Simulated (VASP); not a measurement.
A run of VASP 6.6.1 is set up as follows.

File INCAR:

```
PREC = Accurate
ENCUT = 520
EDIFF = 1E-6
ISMEAR = -1
SIGMA = 0.06122561905347299
LREAL = F
LASPH = T
NELM = 100
ALGO = Normal
ISIF = 2
LWAVE = F
LCHARG = F
GGA = PE
NBANDS = 16
```

KPOINTS

```
regular mesh
0
Gamma
  23 23 23
```

POSCAR

```
MnO
1.0
    0.0000000000      2.0524696328      2.0524696328
    2.0524696328      0.0000000000      2.0524696328
    2.0524696328      2.0524696328      0.0000000000
Mn O
1 1
Direct
    0.0000000000      0.0000000000      0.0000000000
    0.5000000000      0.5000000000      0.5000000000
```

Potentials or basis: VASP PAW PBE potentials, release 64 (Mn_pv, O).

Launch:

```bash
$ cat potpaw_PBE.64/Mn_pv/POTCAR potpaw_PBE.64/O/POTCAR > POTCAR
$ mpirun -np 1 vasp_std > vasp.out
```

(1) Estimate the pressure.

(2) What does it give for the band gap on the k mesh?

Results:

(1) 0.9 GPa.

(2) zero (an odd number of electrons rules out a gap without spin polarisation).

Caveat: an odd number of electrons without spin polarisation forces a metal; a magnetic or distorted state may lie lower; the run has no spin polarisation; semilocal functionals often make such compounds metallic where correlation or magnetic order opens a gap, which also shifts bond lengths.

The PBE single point behind this (2 atoms in its input) took 2.5 min of wall time on one MPI rank of Intel Xeon 8259CL. The host was shared, so the time is rough.
